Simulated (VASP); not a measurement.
# Ge3N4 (Fd-3m) in VASP: relaxation of the atoms with PBE

Aim: the relaxation of the atoms of Ge3N4 with PBE.

All numbers are computed with VASP 6.6.1; they aren't measurements. Logs are shortened: lines on timing, memory, paths and dates and some standing lists are left out, and cuts for length are marked.

### 1 The cell of the first run

Symmetry: Fd-3m, No. 227, cubic system. The conventional cell has a = 8.309 Å, b = 8.309 Å, c = 8.309 Å, α = 90.00°, β = 90.00°, γ = 90.00°. Ge (site symmetry -3m) has 6 N at 2.01 Å within 2.7 Å. Ge (site symmetry -43m) has 4 N at 1.92 Å within 2.5 Å. N (site symmetry 3m) has 4 Ge at 1.92 to 2.01 Å within 2.5 Å.

### 2 Relaxation of the atoms, PBE

Contents of INCAR:

```
SYSTEM = Ge3N4
ALGO = Normal
EDIFF = 1E-7
EDIFFG = -0.02
ENCUT = 520
GGA = PE
GGA_COMPAT = .FALSE.
IBRION = 2
ISIF = 2
ISMEAR = -1
KPAR = 4
LASPH = .TRUE.
LCHARG = .FALSE.
LREAL = .FALSE.
LWAVE = .FALSE.
NELM = 120
NELMIN = 4
NSW = 80
PREC = Accurate
SIGMA = 0.02
```

Contents of KPOINTS:

```
k-points
0
G
  6 6 6
  0 0 0
```

Contents of POSCAR:

```
Ge3N4
1.0
    0.0000000000      4.1545500000      4.1545500000
    4.1545500000      0.0000000000      4.1545500000
    4.1545500000      4.1545500000      0.0000000000
Ge N
6 8
Direct
    0.1250000000      0.1250000000      0.1250000000
    0.6250000000      0.1250000000      0.1250000000
    0.1250000000      0.1250000000      0.6250000000
    0.1250000000      0.6250000000      0.1250000000
    0.5000000000      0.5000000000      0.5000000000
    0.7500000000      0.7500000000      0.7500000000
    0.8832000000      0.8832000000      0.8832000000
    0.8996000000      0.3668000000      0.3668000000
    0.8832000000      0.8832000000      0.3504000000
    0.3668000000      0.8996000000      0.3668000000
    0.3504000000      0.8832000000      0.8832000000
    0.3668000000      0.3668000000      0.3668000000
    0.8832000000      0.3504000000      0.8832000000
    0.3668000000      0.3668000000      0.8996000000
```

Potentials or basis: VASP PAW PBE potentials, release 64 (Ge_d, N).

Started as:

```
cat potpaw_PBE.64/Ge_d/POTCAR potpaw_PBE.64/N/POTCAR > POTCAR
mpirun -np 4 vasp_std > vasp.out
```

OUTCAR:

```text
SYSTEM = Ge3N4
   EDIFF = 1E-7
   EDIFFG = -0.02
   ENCUT = 520
   GGA = PE
   IBRION = 2
   ISIF = 2
   ISMEAR = -1
   LASPH = .TRUE.
   LREAL = .FALSE.
   NELM = 120
   NELMIN = 4
   NSW = 80
   PREC = Accurate

 ion  position               nearest neighbor table
   1  0.125  0.125  0.125-   8 2.01   9 2.01  10 2.01  11 2.01  13 2.01  14 2.01
   2  0.625  0.125  0.125-   7 2.01  12 2.01  10 2.01   9 2.01  13 2.01  14 2.01
   3  0.125  0.125  0.625-   7 2.01  12 2.01  10 2.01  11 2.01   8 2.01  13 2.01
   4  0.125  0.625  0.125-   7 2.01  12 2.01   9 2.01  11 2.01   8 2.01  14 2.01
   5  0.500  0.500  0.500-   8 1.92  10 1.92  14 1.92  12 1.92
   6  0.750  0.750  0.750-   9 1.92  11 1.92  13 1.92   7 1.92
   7  0.883  0.883  0.883-   6 1.92   3 2.01   4 2.01   2 2.01
   8  0.900  0.367  0.367-   5 1.92   1 2.01   4 2.01   3 2.01
   9  0.883  0.883  0.350-   6 1.92   1 2.01   4 2.01   2 2.01
  10  0.367  0.900  0.367-   5 1.92   1 2.01   3 2.01   2 2.01
  11  0.350  0.883  0.883-   6 1.92   1 2.01   4 2.01   3 2.01
  12  0.367  0.367  0.367-   5 1.92   3 2.01   4 2.01   2 2.01
  13  0.883  0.350  0.883-   6 1.92   1 2.01   3 2.01   2 2.01
  14  0.367  0.367  0.900-   5 1.92   1 2.01   4 2.01   2 2.01

  LATTYP: Found a face centered cubic cell.
 ALAT       =     8.3091000000

  Lattice vectors:

 A1 = (   0.0000000000,   4.1545500000,   4.1545500000)
 A2 = (   4.1545500000,   0.0000000000,   4.1545500000)
 A3 = (   4.1545500000,   4.1545500000,   0.0000000000)

Analysis of symmetry for initial positions (statically):
=====================================================================
 Subroutine PRICEL returns:
 Original cell was already a primitive cell.

 Routine SETGRP: Setting up the symmetry group for a
 face centered cubic supercell.

 Subroutine GETGRP returns: Found 48 space group operations
 (whereof 24 operations were pure point group operations)
 out of a pool of 48 trial point group operations.

The static configuration has the point symmetry T_d .
 The point group associated with its full space group is O_h .

Analysis of symmetry for dynamics (positions and initial velocities):
=====================================================================
 Subroutine PRICEL returns:
 Original cell was already a primitive cell.

 Routine SETGRP: Setting up the symmetry group for a
 face centered cubic supercell.

 Subroutine GETGRP returns: Found 48 space group operations
 (whereof 24 operations were pure point group operations)
 out of a pool of 48 trial point group operations.

The dynamic configuration has the point symmetry T_d .
 The point group associated with its full space group is O_h .

 Subroutine INISYM returns: Found 48 space group operations
 (whereof 24 operations are pure point group operations),
 and found     1 'primitive' translations

----------------------------------------------------------------------------------------

                                     Primitive cell

  volume of cell :     143.4174

  direct lattice vectors                    reciprocal lattice vectors
     0.000000000  4.154550000  4.154550000    -0.120349978  0.120349978  0.120349978
     4.154550000  0.000000000  4.154550000     0.120349978 -0.120349978  0.120349978
     4.154550000  4.154550000  0.000000000     0.120349978  0.120349978 -0.120349978

  length of vectors
     5.875420956  5.875420956  5.875420956     0.208452276  0.208452276  0.208452276

  position of ions in fractional coordinates (direct lattice)
     0.125000000  0.125000000  0.125000000
     0.625000000  0.125000000  0.125000000
     0.125000000  0.125000000  0.625000000
     0.125000000  0.625000000  0.125000000
     0.500000000  0.500000000  0.500000000
     0.750000000  0.750000000  0.750000000
     0.883200000  0.883200000  0.883200000
     0.899600000  0.366800000  0.366800000
     0.883200000  0.883200000  0.350400000
     0.366800000  0.899600000  0.366800000
     0.350400000  0.883200000  0.883200000
     0.366800000  0.366800000  0.366800000
     0.883200000  0.350400000  0.883200000
     0.366800000  0.366800000  0.899600000

  ion indices of the primitive-cell ions
   primitive index   ion index
                 1           1
                 2           2
                 3           3
                 4           4
                 5           5
                 6           6
                 7           7
                 8           8
                 9           9
                10          10
                11          11
                12          12
                13          13
                14          14

----------------------------------------------------------------------------------------

 KPOINTS: k-points

Automatic generation of k-mesh.
 Grid dimensions read from file:
 generate k-points for:    6    6    6

 Generating k-lattice:

  Cartesian coordinates                     Fractional coordinates (reciprocal lattice)
    -0.020058330  0.020058330  0.020058330     0.166666667  0.000000000  0.000000000
     0.020058330 -0.020058330  0.020058330     0.000000000  0.166666667  0.000000000
     0.020058330  0.020058330 -0.020058330     0.000000000  0.000000000  0.166666667

  Length of vectors
     0.034742046  0.034742046  0.034742046

  Shift w.r.t. Gamma in fractional coordinates (k-lattice)
     0.000000000  0.000000000  0.000000000

 Subroutine IBZKPT returns following result:
 ===========================================

 Found     16 irreducible k-points:

 Following reciprocal coordinates:
            Coordinates               Weight
  0.000000  0.000000  0.000000      1.000000
  0.166667  0.000000  0.000000      8.000000
  0.333333  0.000000  0.000000      8.000000
  0.500000  0.000000  0.000000      4.000000
  0.166667  0.166667  0.000000      6.000000
  0.333333  0.166667  0.000000     24.000000
[... 8 lines left out ...]
 -0.333333  0.333333  0.166667     24.000000
 -0.333333  0.500000  0.166667     12.000000
   k-points           NKPTS =     16   k-points in BZ     NKDIM =     16   number of bands    NBANDS=     74
   number of dos      NEDOS =    301   number of ions     NIONS =     14
   total plane-waves  NPLWV = 110592
   dimension x,y,z NGX =    48 NGY =   48 NGZ =   48
   dimension x,y,z NGXF=    96 NGYF=   96 NGZF=   96
   ions per type =               6   8
   NGX,Y,Z   is equivalent  to a cutoff of  13.58, 13.58, 13.58 a.u.
   NGXF,Y,Z  is equivalent  to a cutoff of  27.16, 27.16, 27.16 a.u.
 SYSTEM =  Ge3N4
   PREC   = accura    normal or accurate (medium, high low for compatibility)
   ISTART =      0    job   : 0-new  1-cont  2-samecut
   ICHARG =      2    charge: 1-file 2-atom 10-const
   ISPIN  =      1    spin polarized calculation?
   LNONCOLLINEAR =      F non collinear calculations
   LSORBIT =      F    spin-orbit coupling
   LASPH  =      T    aspherical Exc in radial PAW
   ENCUT  =  520.0 eV  38.22 Ry    6.18 a.u.  10.92 10.92 10.92*2*pi/ulx,y,z
   NELM   =    120;   NELMIN=  4; NELMDL= -5     # of ELM steps
   EDIFF  = 0.1E-06   stopping-criterion for ELM
   LREAL  =      F    real-space projection
   EDIFFG = -.2E-01   stopping-criterion for IOM
   NSW    =     80    number of steps for IOM
   IBRION =      2    ionic relax: 0-MD 1-quasi-New 2-CG
   NFREE  =      1    steps in history (QN), initial steepest desc. (CG)
   ISIF   =      2    stress and relaxation
   ISYM   =      2    0-nonsym 1-usesym 2-fastsym
   POTIM  = 0.5000    time-step for ionic-motion
   TEBEG  =    0.0;   TEEND  =   0.0 temperature during run
   PSTRESS=    0.0 pullay stress
   NELECT =     124.0000    total number of electrons
   NUPDOWN=      -1.0000    fix difference up-down
   EMIN   =  10.00;   EMAX   =-10.00  energy-range for DOS
   EFERMI =   0.00;   METHOD = LEGACY
   ISMEAR =    -1;   SIGMA  =   0.02  broadening in eV -4-tet -1-fermi 0-gaus
   EFERMI_NEDOS =   21; number of points for ismear=-14 and -15
   IALGO  =     38    algorithm
   IMIX   =      4    mixing-type and parameters
     AMIX     =   0.40;   BMIX     =  1.00
     AMIX_MAG =   1.60;   BMIX_MAG =  1.00
  volume/ion in A,a.u.               =      10.24        69.13
  Fermi-wavevector in a.u.,A,eV,Ry     =   1.559605  2.947227 33.094391  2.432369
  Thomas-Fermi vector in A             =   2.662939
   LORBIT       =      0    0 simple, 1 ext, 2 COOP (PROOUT), +10 PAW based schemes
   GGA     = PE    functional components
   LHFCALC =     F    Hartree Fock is set to
   AEXX    =    0.0000 exact exchange contribution
   IVDW    =     0    specifies the selected vdW correction
   LEPSILON=     F    determine dielectric tensor
   LRPA    =     F    only Hartree local field effects (RPA)
 conjugate gradient relaxation of ions
 non-spin polarized calculation
  energy-cutoff  :      520.00
  volume of cell :      143.42
 maximum number of plane-waves:      3892
 NGX is ok and might be reduce to    48

 number of electron     123.9999946 magnetization

 Free energy of the ion-electron system (eV)
  ---------------------------------------------------
  ext. energy  EPLUGINS =         0.00000000
  ---------------------------------------------------
  free energy    TOTEN  =       -92.78912996 eV

  energy without entropy =      -92.78912996  energy(sigma->0) =      -92.78912996

 E-fermi :   7.4613     XC(G=0): -12.2522

 val. band max:        6.9729594770   @ k =   0.0000   0.0000   0.0000
 cond. band min:       8.8835678284   @ k =   0.0000   0.0000   0.0000
 fundamental gap:      1.9106083514
 Fermi energy:         7.4612626515

 k-point     1 :       0.0000    0.0000    0.0000
  band No.  band energies     occupation
      1     -17.3483      2.00000
      2     -17.3483      2.00000
      3     -17.3483      2.00000
      4     -17.3385      2.00000
      5     -17.3385      2.00000
      6     -17.3385      2.00000
[... 66 lines left out ...]
     73      15.2218      0.00000
     74      15.2219      0.00000

 k-point     2 :       0.1667    0.0000    0.0000
  band No.  band energies     occupation
      1     -17.3478      2.00000
      2     -17.3478      2.00000
      3     -17.3457      2.00000
      4     -17.3409      2.00000
      5     -17.3391      2.00000
      6     -17.3391      2.00000
[... 66 lines left out ...]
     73      15.1805      0.00000
     74      15.1825      0.00000

 k-point     3 :       0.3333    0.0000    0.0000
  band No.  band energies     occupation
      1     -17.3465      2.00000
      2     -17.3465      2.00000
      3     -17.3461      2.00000
      4     -17.3404      2.00000
      5     -17.3404      2.00000
      6     -17.3397      2.00000
[... 990 lines left out ...]
     73      15.3193      0.00000
     74      15.4731      0.00000

 k-point    16 :      -0.3333    0.5000    0.1667
  band No.  band energies     occupation
      1     -17.3484      2.00000
      2     -17.3484      2.00000
      3     -17.3436      2.00000
      4     -17.3436      2.00000
      5     -17.3373      2.00000
      6     -17.3373      2.00000
[... 66 lines left out ...]
     73      15.7000      0.00000
     74      15.7584      0.00000

------------------------ aborting loop because EDIFF is reached ----------------------------------------

  FORCE on cell =-STRESS in cart. coord.  units (eV):
  Direction    XX          YY          ZZ          XY          YZ          ZX
  --------------------------------------------------------------------------------------
  -------------------------------------------------------------------------------------
  Total        0.2115076      0.2115076      0.2115076      0.0000000      0.0000000      0.0000000
  in kB        2.3628420      2.3628420      2.3628420      0.0000000      0.0000000      0.0000000
  external PRESSURE =       2.3628420 kB  Pullay stress =       0.0000000 kB

 VOLUME and BASIS-vectors are now :
 -----------------------------------------------------------------------------
  energy-cutoff  :      520.00
  volume of cell :      143.42
      direct lattice vectors                 reciprocal lattice vectors
     0.000000000  4.154550000  4.154550000    -0.120349978  0.120349978  0.120349978
     4.154550000  0.000000000  4.154550000     0.120349978 -0.120349978  0.120349978
     4.154550000  4.154550000  0.000000000     0.120349978  0.120349978 -0.120349978

 POSITION                                       TOTAL-FORCE (eV/Angst)
 -----------------------------------------------------------------------------------
      1.03864      1.03864      1.03864         0.000000      0.000000      0.000000
      1.03864      3.11591      3.11591         0.000000      0.000000      0.000000
      3.11591      3.11591      1.03864         0.000000      0.000000      0.000000
      3.11591      1.03864      3.11591         0.000000      0.000000      0.000000
      4.15455      4.15455      4.15455         0.000000      0.000000      0.000000
      6.23183      6.23183      6.23183         0.000000      0.000000      0.000000
      7.33860      7.33860      7.33860        -0.003852     -0.003852     -0.003852
      3.04778      5.26132      5.26132         0.003852     -0.003852     -0.003852
      5.12505      5.12505      7.33860         0.003852      0.003852     -0.003852
      5.26132      3.04778      5.26132        -0.003852      0.003852     -0.003852
      7.33860      5.12505      5.12505        -0.003852      0.003852      0.003852
      3.04778      3.04778      3.04778         0.003852      0.003852      0.003852
      5.12505      7.33860      5.12505         0.003852     -0.003852      0.003852
      5.26132      5.26132      3.04778        -0.003852     -0.003852      0.003852
 -----------------------------------------------------------------------------------
    total drift:                                0.000000      0.000000      0.000000

  FREE ENERGIE OF THE ION-ELECTRON SYSTEM (eV)
  ---------------------------------------------------
  free  energy   TOTEN  =       -92.7891299614 eV

  energy  without entropy=      -92.7891299613  energy(sigma->0) =      -92.78912996

 reached required accuracy - stopping structural energy minimisation
```

Wall time 84 s (4 MPI ranks of Oxide Virtual Turin-like, shared host); peak memory 0.35 GiB.

What came out:

- Free energy: -92.7891 eV
- Pressure after relaxing: 0.2 GPa
- Largest force after relaxing: 0.007 eV/Å
- Band gap on the k mesh: 1.91 eV

Forces on the atoms (eV/Å):
```
Ge   0.000  0.000  0.000
Ge   0.000  0.000  0.000
Ge   0.000  0.000  0.000
Ge   0.000  0.000  0.000
Ge   0.000  0.000  0.000
Ge   0.000  0.000  0.000
N   -0.004 -0.004 -0.004
N    0.004 -0.004 -0.004
N    0.004  0.004 -0.004
N   -0.004  0.004 -0.004
N   -0.004  0.004  0.004
N    0.004  0.004  0.004
N    0.004 -0.004  0.004
N   -0.004 -0.004  0.004
```

Final structure:
```yaml
crystal:
  lattice:
    - [0.00000, 4.15455, 4.15455]
    - [4.15455, 0.00000, 4.15455]
    - [4.15455, 4.15455, 0.00000]
  atoms:
    - { symbol: Ge, position: [0.12500, 0.12500, 0.12500] }
    - { symbol: Ge, position: [0.62500, 0.12500, 0.12500] }
    - { symbol: Ge, position: [0.12500, 0.12500, 0.62500] }
    - { symbol: Ge, position: [0.12500, 0.62500, 0.12500] }
    - { symbol: Ge, position: [0.50000, 0.50000, 0.50000] }
    - { symbol: Ge, position: [0.75000, 0.75000, 0.75000] }
    - { symbol: N, position: [0.88320, 0.88320, 0.88320] }
    - { symbol: N, position: [0.89960, 0.36680, 0.36680] }
    - { symbol: N, position: [0.88320, 0.88320, 0.35040] }
    - { symbol: N, position: [0.36680, 0.89960, 0.36680] }
    - { symbol: N, position: [0.35040, 0.88320, 0.88320] }
    - { symbol: N, position: [0.36680, 0.36680, 0.36680] }
    - { symbol: N, position: [0.88320, 0.35040, 0.88320] }
    - { symbol: N, position: [0.36680, 0.36680, 0.89960] }
```

Caveat: the relaxation stopped at its first step, so nothing moved.
